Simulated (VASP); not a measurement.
## Re: electric field gradients with PBE

The system is Re.

```
CELL_PARAMETERS angstrom
2.76080 0.00000 0.00000
-1.38040 2.39092 0.00000
0.00000 0.00000 4.45820
ATOMIC_POSITIONS crystal
Re 0.33333 0.66667 0.25000
Re 0.66667 0.33333 0.75000
```

| Quantity | Value |
| --- | --- |
| Program | VASP 6.6.1 |
| Task | electric field gradients |
| Functional | PBE |
| Potentials or basis | VASP PAW PBE potentials, release 64 (Re) |
| Cutoff | 520 eV |
| k mesh | 18 × 18 × 10 |
| Occupations | gaussian, width 0.05 eV |
| Spin | no spin polarisation |
| Dipole correction | no |
| Further INCAR settings | ALGO = Normal; EDIFF = 1e-08; NBANDS = 14 |

```yaml
Pressure: 5.6 GPa
Band_gap_on_the_k_mesh: zero (bands 7 and 8 overlap by 3.17 eV)
Largest_electric_field_gradient_by_atom: Re -71.6 V/Å²
```

Stress tensor (GPa, compression positive):
```
5.42 0.00 0.00
0.00 5.42 0.00
0.00 0.00 5.88
```

Levels at points of the mesh, in eV from the Fermi level:
```tsv
k point	band 5	band 6	band 7	band 8	band 9	band 10
(0.00, 0.00, 0.00)	-1.56	-0.72	-0.72	0.21	0.21	0.64
(0.50, 0.00, 0.00)	-1.72	-1.35	-0.58	3.98	4.39	4.52
(0.00, 0.00, 0.50)	-1.69	-1.69	-1.69	-1.69	2.57	2.57
(0.50, 0.00, 0.50)	0.41	0.41	0.94	0.94	4.29	4.29
```

Electric field gradients, principal values (V/Å²):
```
atom   least  middle  greatest (by size)
1 Re  35.815  35.815             -71.629
2 Re  35.815  35.815             -71.629
```

Run time: 3.1 min on 1 thread of AMD EPYC 7R43 64-Core Processor (Zen 3) (shared host), peak memory 0.18 GiB.

Caveat: the cell stands under pressure; without QUAD_EFG the Cq values of the log hold for a quadrupole moment of 1 mb, not for the nuclei; spin-orbit coupling is left out, which moves the levels of the heavy elements.
